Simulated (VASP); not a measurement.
# Ti (P6_3/mmc) in VASP: single point with PBEsol+D4

Aim: the single point of Ti with PBEsol+D4.

All numbers are computed with VASP 6.6.1; they aren't measurements. Logs are shortened: lines on timing, memory, paths and dates and some standing lists are left out, and cuts for length are marked.

**1. The cell of the first run**

The structure is hexagonal, space group P6_3/mmc (No. 194). Conventional cell: a = 2.891 Å, b = 2.891 Å, c = 4.577 Å, α = 90.00°, β = 90.00°, γ = 120.00°. Ti (site symmetry -6m2) has 12 Ti at 2.83 to 2.89 Å within 3.7 Å.

**2. Single point, PBEsol+D4**

File INCAR:

```
SYSTEM = Ti
ALGO = Normal
EDIFF = 1E-6
ENCUT = 500
GGA = PS
GGA_COMPAT = .FALSE.
ISIF = 2
ISMEAR = 0
IVDW = 13
LASPH = .TRUE.
LCHARG = .TRUE.
LELF = .TRUE.
LREAL = .FALSE.
LVHAR = .TRUE.
LWAVE = .FALSE.
NBANDS = 19
NELM = 120
PREC = Accurate
SIGMA = 0.1
```

File KPOINTS:

```
k-points
0
G
  18 18 10
  0 0 0
```

File POSCAR:

```
Ti
1.0
    2.8909630292      0.0000000000      0.0000000000
   -1.4454815146      2.5036474247      0.0000000000
    0.0000000000      0.0000000000      4.5767780983
Ti
2
Direct
    0.3333333333      0.6666666667      0.2500000000
    0.6666666667      0.3333333333      0.7500000000
```

Potentials or basis: VASP PAW PBE potentials, release 64 (Ti_sv).

Run with:

```
> cat potpaw_PBE.64/Ti_sv/POTCAR > POTCAR
> mpirun -np 1 vasp_std > vasp.out
```

OUTCAR:

```text
SYSTEM = Ti
   EDIFF = 1E-6
   ENCUT = 500
   GGA = PS
   ISIF = 2
   ISMEAR = 0
   IVDW = 13
   LASPH = .TRUE.
   LREAL = .FALSE.
   NELM = 120
   PREC = Accurate

 ion  position               nearest neighbor table
   1  0.333  0.667  0.250-   2 2.83   2 2.83   2 2.83   2 2.83   2 2.83   2 2.83
   2  0.667  0.333  0.750-   1 2.83   1 2.83   1 2.83   1 2.83   1 2.83   1 2.83

  LATTYP: Found a hexagonal cell.
 ALAT       =     2.8909630292
 C/A-ratio  =     1.5831326973

  Lattice vectors:

 A1 = (   2.8909630292,   0.0000000000,   0.0000000000)
 A2 = (  -1.4454815146,   2.5036474247,   0.0000000000)
 A3 = (   0.0000000000,   0.0000000000,   4.5767780983)

Analysis of symmetry for initial positions (statically):
=====================================================================
 Subroutine PRICEL returns:
 Original cell was already a primitive cell.

 Routine SETGRP: Setting up the symmetry group for a
 hexagonal supercell.

 Subroutine GETGRP returns: Found 24 space group operations
 (whereof 12 operations were pure point group operations)
 out of a pool of 24 trial point group operations.

The static configuration has the point symmetry D_3d.
 The point group associated with its full space group is D_6h.

Analysis of symmetry for dynamics (positions and initial velocities):
=====================================================================
 Subroutine PRICEL returns:
 Original cell was already a primitive cell.

 Routine SETGRP: Setting up the symmetry group for a
 hexagonal supercell.

 Subroutine GETGRP returns: Found 24 space group operations
 (whereof 12 operations were pure point group operations)
 out of a pool of 24 trial point group operations.

The dynamic configuration has the point symmetry D_3d.
 The point group associated with its full space group is D_6h.

 Subroutine INISYM returns: Found 24 space group operations
 (whereof 12 operations are pure point group operations),
 and found     1 'primitive' translations

----------------------------------------------------------------------------------------

                                     Primitive cell

  volume of cell :      33.1265

  direct lattice vectors                    reciprocal lattice vectors
     2.890963029  0.000000000  0.000000000     0.345905496  0.199708631  0.000000000
    -1.445481515  2.503647425  0.000000000     0.000000000  0.399417262  0.000000000
     0.000000000  0.000000000  4.576778098     0.000000000  0.000000000  0.218494316

  length of vectors
[... 81 lines left out ...]
   NELM   =    120;   NELMIN=  2; NELMDL= -5     # of ELM steps
   EDIFF  = 0.1E-05   stopping-criterion for ELM
   LREAL  =      F    real-space projection
   EDIFFG = 0.1E-04   stopping-criterion for IOM
   NSW    =      0    number of steps for IOM
   IBRION =     -1    ionic relax: 0-MD 1-quasi-New 2-CG
   NFREE  =      0    steps in history (QN), initial steepest desc. (CG)
   ISIF   =      2    stress and relaxation
   ISYM   =      2    0-nonsym 1-usesym 2-fastsym
   POTIM  = 0.5000    time-step for ionic-motion
   TEBEG  =    0.0;   TEEND  =   0.0 temperature during run
   PSTRESS=    0.0 pullay stress
   NELECT =      24.0000    total number of electrons
   NUPDOWN=      -1.0000    fix difference up-down
   EMIN   =  10.00;   EMAX   =-10.00  energy-range for DOS
   EFERMI =   0.00;   METHOD = LEGACY
   ISMEAR =     0;   SIGMA  =   0.10  broadening in eV -4-tet -1-fermi 0-gaus
   EFERMI_NEDOS =   21; number of points for ismear=-14 and -15
   IALGO  =     38    algorithm
   IMIX   =      4    mixing-type and parameters
     AMIX     =   0.40;   BMIX     =  1.00
     AMIX_MAG =   1.60;   BMIX_MAG =  1.00
  volume/ion in A,a.u.               =      16.56       111.77
  Fermi-wavevector in a.u.,A,eV,Ry     =   1.470348  2.778554 29.414741  2.161922
  Thomas-Fermi vector in A             =   2.585615
   LORBIT       =      0    0 simple, 1 ext, 2 COOP (PROOUT), +10 PAW based schemes
   GGA     = PS    functional components
   LHFCALC =     F    Hartree Fock is set to
   AEXX    =    0.0000 exact exchange contribution
   IVDW    =    13    specifies the selected vdW correction
   LEPSILON=     F    determine dielectric tensor
   LRPA    =     F    only Hartree local field effects (RPA)
 non-spin polarized calculation
 Gauss-broadening in eV      SIGMA  =   0.10
  energy-cutoff  :      500.00
  volume of cell :       33.13
 maximum number of plane-waves:       854
 NGX is ok and might be reduce to    24

 number of electron      24.0000000 magnetization

 Free energy of the ion-electron system (eV)
  ---------------------------------------------------
  ext. energy  EPLUGINS =         0.00000000
  ---------------------------------------------------
  free energy    TOTEN  =       -16.68309166 eV

  energy without entropy =      -16.67395713  energy(sigma->0) =      -16.67852440

 E-fermi :   8.7256     XC(G=0): -11.8643

 val. band max:        8.7151242406   @ k =   0.0000   0.0000   0.4000
 cond. band min:       8.7361370802   @ k =   0.2778   0.2778   0.4000
 fundamental gap:      0.0210128396
 Fermi energy:         8.7256109831

 k-point     1 :       0.0000    0.0000    0.0000
  band No.  band energies     occupation
      1     -47.8340      2.00000
      2     -47.6647      2.00000
      3     -24.5849      2.00000
      4     -23.8307      2.00000
      5     -23.8307      2.00000
      6     -23.7471      2.00000
[... 505 lines left out ...]
      6     -24.0269      2.00000
[... 11 lines left out ...]
     18      12.4238      0.00000
     19      13.2257      0.00000

 [... further k-points ...]

------------------------ aborting loop because EDIFF is reached ----------------------------------------

  DFT-D4 for vdW energy calculation

  Edisp (eV):   -0.24584

  FORCE on cell =-STRESS in cart. coord.  units (eV):
  Direction    XX          YY          ZZ          XY          YZ          ZX
  --------------------------------------------------------------------------------------
  -------------------------------------------------------------------------------------
  Total      -0.05499    -0.05499    -0.05537     0.00000     0.00000     0.00000
  in kB      -2.65965    -2.65965    -2.67790     0.00000     0.00000     0.00000
  external pressure =       -2.67 kB  Pullay stress =        0.00 kB

 VOLUME and BASIS-vectors are now :
 -----------------------------------------------------------------------------
  energy-cutoff  :      500.00
  volume of cell :       33.13
      direct lattice vectors                 reciprocal lattice vectors
     2.890963029  0.000000000  0.000000000     0.345905496  0.199708631  0.000000000
    -1.445481515  2.503647425  0.000000000     0.000000000  0.399417262  0.000000000
     0.000000000  0.000000000  4.576778098     0.000000000  0.000000000  0.218494316

 POSITION                                       TOTAL-FORCE (eV/Angst)
 -----------------------------------------------------------------------------------
     -0.00000      1.66910      1.14419        -0.000000      0.000000      0.000000
      1.44548      0.83455      3.43258         0.000000     -0.000000      0.000000
 -----------------------------------------------------------------------------------
    total drift:                                0.000000     -0.000000      0.000000

  FREE ENERGIE OF THE ION-ELECTRON SYSTEM (eV)
  ---------------------------------------------------
  free  energy   TOTEN  =       -16.9289363878 eV

  energy  without entropy=      -16.9198018626  energy(sigma->0) =      -16.92436913
```

OSZICAR:

```text
N       E                     dE             d eps       ncg     rms          rms(c)
DAV:   1     0.258331769291E+03    0.25833E+03   -0.12750E+04  8484   0.155E+03
DAV:   2     0.112043003140E+02   -0.24713E+03   -0.24298E+03  8672   0.434E+02
DAV:   3    -0.176582439916E+02   -0.28863E+02   -0.28464E+02 15634   0.122E+02
DAV:   4    -0.188365762340E+02   -0.11783E+01   -0.11762E+01  9783   0.255E+01
DAV:   5    -0.188854037422E+02   -0.48828E-01   -0.48822E-01 12295   0.389E+00    0.130E+01
DAV:   6    -0.166898150408E+02    0.21956E+01   -0.75886E+00  9790   0.281E+01    0.325E+00
DAV:   7    -0.166627076867E+02    0.27107E-01   -0.80680E-01 12754   0.657E+00    0.213E+00
DAV:   8    -0.166912001786E+02   -0.28492E-01   -0.22133E-01  9063   0.549E+00    0.776E-01
DAV:   9    -0.166824701831E+02    0.87300E-02   -0.47321E-02  9326   0.230E+00    0.783E-02
DAV:  10    -0.166830717030E+02   -0.60152E-03   -0.41005E-03 12236   0.358E-01    0.871E-02
DAV:  11    -0.166831032933E+02   -0.31590E-04   -0.10835E-04 10607   0.767E-02    0.465E-02
DAV:  12    -0.166830917600E+02    0.11533E-04   -0.55383E-05  9146   0.677E-02    0.254E-03
DAV:  13    -0.166830916578E+02    0.10223E-06   -0.14477E-06  6643   0.113E-02
   1 F= -.16928936E+02 E0= -.16924369E+02  d E =-.913453E-02
```

stdout:

```text
POSCAR found type information on POSCAR Ti
 POSCAR found :  1 types and       2 ions
 scaLAPACK will be used
 -----------------------------------------------------------------------------
|                                                                             |
|                                                                             |
|     You enforced a specific xc type in the INCAR file but a different       |
|     I HOPE YOU KNOW WHAT YOU ARE DOING!                                     |
|                                                                             |
 -----------------------------------------------------------------------------

 LDA part: xc-table for (Slater+PW92), standard interpolation
 POSCAR, INCAR and KPOINTS ok, starting setup
 FFT: planning ... GRIDC
 FFT: planning ... GRID_SOFT
 FFT: planning ... GRID
 WAVECAR not read
 entering main loop
```

Wall time 3.1 min (1 thread of Intel Xeon (Emerald Rapids), shared host); peak memory 0.23 GiB.

Results:

```
Free energy                : -16.9289 eV
Pressure                   : -0.3 GPa
Band gap on the k mesh     : zero (bands 12 and 13 overlap by 1.12 eV)
Dispersion energy per atom : -0.123 eV
```

Levels at points of the mesh, in eV from the Fermi level:
| k point | band 8 | band 9 | band 10 | band 11 | band 12 | band 13 | band 14 | band 15 | band 16 | band 17 |
| --- | --- | --- | --- | --- | --- | --- | --- | --- | --- | --- |
| (0.00, 0.00, 0.00) | -32.44 | -6.33 | -2.82 | 0.79 | 0.79 | 0.91 | 0.92 | 1.33 | 1.33 | 1.69 |
| (0.50, 0.00, 0.00) | -32.52 | -2.42 | -2.31 | -1.99 | -0.58 | 0.47 | 0.66 | 1.24 | 3.55 | 3.79 |
| (0.00, 0.00, 0.50) | -32.50 | -4.40 | -4.40 | 0.08 | 0.08 | 0.69 | 0.69 | 0.69 | 0.69 | 2.96 |
| (0.50, 0.00, 0.50) | -32.62 | -2.69 | -2.69 | -0.88 | -0.88 | 1.46 | 1.46 | 1.81 | 1.81 | 3.70 |

Caveat: the PAW data sets were made with another functional, which shifts forces and pressure a little.

The gap in the log of VASP goes by the Fermi energy; the results here count the filled bands.